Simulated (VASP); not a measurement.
## Sb: single point with PBE

Sb:

```
CELL_PARAMETERS angstrom
3.36875 0.00000 0.00000
-1.68438 2.91742 0.00000
0.00000 0.00000 5.57836
ATOMIC_POSITIONS crystal
Sb 0.33333 0.66667 0.25000
Sb 0.66667 0.33333 0.75000
```

This isn't the form of Sb at room conditions, which is rhombohedral.

| Property | Result |
| --- | --- |
| Program | VASP 6.6.1 |
| Task | single point |
| Functional | PBE |
| Potentials or basis | VASP PAW PBE potentials, release 64 (Sb) |
| Cutoff | 500 eV |
| k mesh | 11 × 11 × 6 |
| Occupations | fermi-dirac, width 0.1 eV |
| Spin | no spin polarisation |

The pressure is -0.2 GPa and the band gap on the k mesh is zero (bands 5 and 6 overlap by 7.17 eV).

Levels at points of the mesh, in eV from the Fermi level:
| k point | band 2 | band 3 | band 4 | band 5 | band 6 | band 7 | band 8 | band 9 |
| --- | --- | --- | --- | --- | --- | --- | --- | --- |
| (0.00, 0.00, 0.00) | -9.30 | -5.77 | 3.60 | 3.60 | 5.02 | 5.13 | 5.13 | 7.74 |
| (0.00, 0.00, 0.50) | -11.66 | -1.02 | -1.02 | 4.35 | 4.35 | 4.35 | 4.35 | 8.65 |

Wall time 30 s on 1 thread of Intel Xeon 8481C, on a shared host, peak memory 0.19 GiB.

Caveat: spin-orbit coupling is left out, which moves the levels of the heavy elements.
